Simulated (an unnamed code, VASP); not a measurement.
## C26N: VASP beside the unnamed code

```
N C
1.0
     4.93307   -4.27216    0.00000
    -6.16633   -2.13608    0.00000
     0.00000    0.00000   -8.46545
N C
1 26
Cartesian
  -2.5576 -4.2254 -6.3491
  -3.6764 -2.1607 -6.3491
  -0.0104 -4.4387 -6.3491
  -1.2209 -2.1362 -6.3491
  2.4975 -4.2415 -6.3491
  1.1803 -2.1724 -6.3491
  0.1217 0.0929 -6.3491
  -2.4686 -4.2669 -2.1164
  -3.7024 -2.1306 -2.1164
  -0.0025 -4.2668 -2.1164
  -1.2355 -2.1308 -2.1164
  2.4644 -4.2665 -2.1164
  1.2309 -2.1306 -2.1164
  -0.0023 0.0056 -2.1164
  -2.5013 -2.8776 -6.3491
  1.2600 -4.9985 -6.3491
  -0.0613 -2.9535 -6.3491
  -1.1601 -0.6333 -6.3491
  2.4576 -2.7874 -6.3491
  -4.9285 -2.8576 -6.3491
  -1.2356 -3.5549 -2.1164
  -2.4689 -1.4186 -2.1164
  1.2306 -3.5548 -2.1164
  -0.0024 -1.4184 -2.1164
  3.6975 -3.5545 -2.1164
  -3.7020 -3.5548 -2.1164
  -0.0027 -5.6907 -2.1164
```

Change from the starting cell: N on a C site beside a C vacancy, charge +0, atoms relaxed.

Alike in both runs: functional PBE; k mesh 4 × 4 × 3; occupations gaussian, width 0.1 eV; no spin polarisation.

The unnamed code relaxed the structure, and its values are those at the end. VASP's run is a single point on that final structure, the one shown.

```csv
,VASP,unnamed code
version,VASP 6.6.1,unnamed code
potentials or method,"VASP PAW PBE potentials, release 64 (N, C)","scalar-relativistic, plane waves, PAW"
plane-wave cutoff (eV),520,420
valence electrons in the cell,109,109
```

```csv
,VASP,unnamed code,unnamed code less VASP
gap on the k mesh at the Fermi level (eV),none,none,-
rms of the force components (eV/Å),0.012,0.002,-0.0099
```

A gap of «none» marks a metal or a gap that the smearing closes.

Run times:

|  | VASP | unnamed code |
| --- | --- | --- |
| wall time | not given | 108 s |
| run on | 1 core | 4 threads |
| processor | AMD EPYC 9R45 (Zen 5) | Arm Neoverse V1 |
| launch command | `mpirun -np 1 vasp_std > vasp.out` | `dft run input.yaml --threads 4 --pin off --max-ram 8192MiB --backend cpu --events-out ev --progress --plain --runs-dir out` |

Each run was timed once on a shared host, so it is rough. The unnamed code's time covers its whole relaxation, of 7 steps. The unnamed code was a development build. These times show the scale of the cost.
